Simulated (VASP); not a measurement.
# Tm (I4/mmm) in VASP: notebook, part 2 of 2

VASP 6.6.1.

## (3) Electric field gradients, PBE, collinear spin, ferromagnetic start (x and y stretched by +3 %, z held)

File INCAR:

```
SYSTEM = Tm
PREC = Accurate ; ENCUT = 520
EDIFF = 1E-8 ; ISMEAR = -1
SIGMA = 0.05 ; LREAL = .False.
LASPH = .True. ; NELM = 150
ALGO = Normal ; ISIF = 2
LWAVE = .False. ; LCHARG = .False.
ISPIN = 2 ; MAGMOM = 2
LORBIT = 11 ; LMAXMIX = 6
GGA = PE ; LEFG = .True.
NBANDS = 22
```

File KPOINTS:

```
regular mesh
0
Gamma
  15 15 15
  0 0 0
```

File POSCAR:

```
Tm
1.0
    0.0000000000      2.6752720794      2.5973515334
    2.6752720794      0.0000000000      2.5973515334
    2.6752720794      2.6752720794      0.0000000000
Tm
1
Direct
    0.0000000000      0.0000000000      0.0000000000
```

Potentials or basis: VASP PAW PBE potentials, release 64 (Tm).

Run with:

```bash
$ cat potpaw_PBE.64/Tm/POTCAR > POTCAR
$ mpirun -np 1 vasp_std > vasp.out
```

OUTCAR:

```text
SYSTEM = Tm
   PREC = Accurate
   ENCUT = 520
   EDIFF = 1E-8
   ISMEAR = -1
   LREAL = .False.
   LASPH = .True.
   NELM = 150
   ISIF = 2
   ISPIN = 2
   LORBIT = 11
   GGA = PE

 ion  position               nearest neighbor table
   1  0.000  0.000  0.000-

  LATTYP: Found a body centered tetragonal cell.
 ALAT       =     3.7834060577
 C/A-ratio  =     1.3730228761

  Lattice vectors:

 A1 = (   0.0000000000,  -2.6752720794,  -2.5973515334)
 A2 = (   0.0000000000,   2.6752720794,  -2.5973515334)
 A3 = (   2.6752720794,   0.0000000000,   2.5973515334)

Analysis of symmetry for initial positions (statically):
=====================================================================
 Subroutine PRICEL returns:
 Original cell was already a primitive cell.

 Routine SETGRP: Setting up the symmetry group for a
 body centered tetragonal supercell.

 Subroutine GETGRP returns: Found 16 space group operations
 (whereof 16 operations were pure point group operations)
 out of a pool of 16 trial point group operations.

The static configuration has the point symmetry D_4h.

[... 1404 lines left out ...]

 POSITION                                       TOTAL-FORCE (eV/Angst)
 -----------------------------------------------------------------------------------
      0.00000      0.00000      0.00000         0.000000     -0.000000      0.000000
 -----------------------------------------------------------------------------------
    total drift:                               -0.000000     -0.000000     -0.000000

  FREE ENERGIE OF THE ION-ELECTRON SYSTEM (eV)
  ---------------------------------------------------
  free  energy   TOTEN  =        -3.9723447936 eV

  energy  without entropy=       -3.8435578927  energy(sigma->0) =       -3.90795134

 Electric field gradients (V/A^2)
---------------------------------------------------------------------
 ion       V_xx      V_yy      V_zz      V_xy      V_xz      V_yz
---------------------------------------------------------------------
   1      -2.169    -2.169     4.338    -0.001    -0.000    -0.000
---------------------------------------------------------------------

 Electric field gradients after diagonalization (V/A^2)
 (convention: |V_zz| > |V_xx| > |V_yy|)
----------------------------------------------------------------------
 ion       V_xx      V_yy      V_zz     asymmetry (V_yy - V_xx)/ V_zz
----------------------------------------------------------------------
   1      -2.170    -2.168     4.338       0.000
----------------------------------------------------------------------

           NMR quadrupolar parameters

 Cq : quadrupolar parameter    Cq=e*Q*V_zz/h
 eta: asymmetry parameters     (V_yy - V_xx)/ V_zz
 Q  : nuclear electric quadrupole moment in mb (millibarn)
----------------------------------------------------------------------
 ion       Cq(MHz)       eta       Q (mb)
----------------------------------------------------------------------
   1       0.010       0.000       1.000
----------------------------------------------------------------------

 total charge

# of ion       s       p       d       f       tot
--------------------------------------------------
    1        2.200   5.939   0.277  12.581  20.997

 magnetization (x)

# of ion       s       p       d       f       tot
--------------------------------------------------
    1        0.003  -0.031  -0.036   1.198   1.134
```

It took 18 min on 1 thread of Intel Xeon 6975P-C (Granite Rapids), shared host; peak memory 0.49 GiB.

What came out:

```
Free energy                                           : -3.9723 eV
Pressure                                              : -1.3 GPa
Band gap on the k mesh                                : zero (filled and empty bands overlap)
Net moment                                            : 1.03 μB per cell
Site moments                                          : Tm +1.13 μB
Largest electric field gradient by atom               : Tm +4.3 V/Å²
Valence electrons inside the program's atomic spheres : Tm 21.00
```

Stress tensor (GPa, compression positive):
```
-1.29  0.00  0.00
 0.00 -1.29  0.00
 0.00  0.00 -1.18
```

Levels at points of the mesh, in eV from the Fermi level:
Spin up:
| k point | band 9 | band 10 | band 11 | band 12 | band 13 | band 14 | band 15 | band 16 |
| --- | --- | --- | --- | --- | --- | --- | --- | --- |
| (0.00, 0.00, 0.00) | -1.05 | -0.97 | -0.97 | -0.96 | 2.63 | 2.63 | 2.85 | 4.52 |
Spin down:
```tsv
k point	band 10	band 11	band 12	band 13	band 14	band 15
(0.00, 0.00, 0.00)	-0.01	-0.01	0.00	2.61	2.61	2.82
```

Electric field gradients, principal values (V/Å²):
| atom | least | middle | greatest (by size) |
| --- | --- | --- | --- |
| 1 Tm | -2.168 | -2.170 | 4.338 |

Caveat: the cell differs from its parent crystal (x and y stretched by +3 %, z held); the magnetic or orbital state may not be the lowest; without QUAD_EFG the Cq values of the log hold for a quadrupole moment of 1 mb, not for the nuclei; spin-orbit coupling is left out, which moves the levels of the heavy elements; semilocal functionals describe open f shells poorly, which spoils levels, moments and volumes. The state reached can hang on the start; a lower one may exist.
